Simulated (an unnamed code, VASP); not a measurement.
## Be3PdCl3 in VASP and in the unnamed code

```
CELL_PARAMETERS angstrom
4.75841 0.00000 0.00000
0.00000 4.75841 0.00000
0.00000 0.00000 4.75841
ATOMIC_POSITIONS crystal
Be 0.50000 0.00000 0.00000
Be 0.00000 0.50000 0.00000
Be 0.00000 0.00000 0.50000
Pd 0.00000 0.00000 0.00000
Cl 0.00000 0.50000 0.50000
Cl 0.50000 0.00000 0.50000
Cl 0.50000 0.50000 0.00000
```

Alike in both runs: functional PBE; k mesh 4 × 4 × 4; occupations gaussian, width 0.1 eV; no spin polarisation.

The unnamed code relaxed the structure, and its values are those at the end. VASP's run is a single point on that final structure, the one shown.

|  | VASP | unnamed code |
| --- | --- | --- |
| version | VASP 6.6.1 | unnamed code |
| potentials or method | VASP PAW PBE potentials, release 64 (Be, Pd, Cl), cutoff 600 eV | scalar-relativistic, plane waves, PAW |
| valence electrons in the cell | 37 | 45 |

|  | VASP | unnamed code | unnamed code less VASP |
| --- | --- | --- | --- |
| gap on the k mesh at the Fermi level (eV) | none | none | - |
| pressure (GPa) | -0.2 | -0.2 | -0.02 |

A gap of «none» marks a metal or a gap that the smearing closes. With one functional, cell and mesh, what is left measures potentials, basis and numerics. VASP's potentials hold 37 valence electrons a cell and the unnamed code's 45, so a difference there can come from the potentials and not from the codes.

Time and hardware:

|  | VASP | unnamed code |
| --- | --- | --- |
| wall time | not given | 7.3 s |
| run on | 1 core | 1 thread |
| processor | Intel Xeon 6975P-C (Granite Rapids) | Intel Xeon Platinum 8488C (Sapphire Rapids) |
| launch command | `mpirun -np 1 vasp_std > vasp.out` | `dft run input.yaml --threads 1 --pin off --max-ram 2560MiB --backend cpu --events-out ev --progress --plain --runs-dir out` |

Each run was timed once on a host shared with other jobs, which can slow it. The unnamed code's time covers its whole relaxation, of 4 steps. The unnamed code was a development build. These times show the scale of the cost.
